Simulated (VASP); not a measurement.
Here is a VASP 6.6.1 calculation.

The input INCAR:

```
SYSTEM = CoSn
PREC = Accurate
ENCUT = 520
EDIFF = 1E-6
ISMEAR = 0
SIGMA = 0.05
LREAL = .FALSE.
LASPH = .TRUE.
NELM = 60
ALGO = Fast
ISIF = 2
LWAVE = .FALSE.
LCHARG = .FALSE.
GGA = PE
NBANDS = 44
```

The input KPOINTS:

```
Automatic mesh
0
G
  10 10 10
  0 0 0
```

POSCAR

```
CoSn
1.0
    5.3307707150      0.0000000000      0.0000000000
   -2.6653853575      4.6165828610      0.0000000000
    0.0000000000      0.0000000000      4.2592223119
Co Sn
3 3
Direct
    0.0000000000      0.5000000000      0.0000000000
    0.5000000000      0.5000000000      0.0000000000
    0.5000000000      0.0000000000      0.0000000000
    0.6666666667      0.3333333333      0.5000000000
    0.3333333333      0.6666666667      0.5000000000
    0.0000000000      0.0000000000      0.0000000000
```

Potentials or basis: VASP PAW PBE potentials, release 64 (Co, Sn_d).

Run with:

```bash
$ cat potpaw_PBE.64/Co/POTCAR potpaw_PBE.64/Sn_d/POTCAR > POTCAR
$ mpirun -np 1 vasp_std > vasp.out
```

Estimate the band gap on the k mesh.

zero (an odd number of electrons rules out a gap without spin polarisation).

What does it give for the pressure?

-2.5 GPa.

Stress tensor (GPa, compression positive):
```
-2.44  0.00  0.00
 0.00 -2.44  0.00
 0.00  0.00 -2.55
```

Caveat: spin-orbit coupling is left out, which moves the levels of the heavy elements; the run has no spin polarisation. Spin polarisation is off, so any magnetic state and its effect on volume and gap are missing.

Timing: the PBE single point behind this (6 atoms in its input) took 3.7 min of wall time on one MPI rank of AMD EPYC 9R45 (Zen 5). The host was shared with other jobs, which can slow a run.
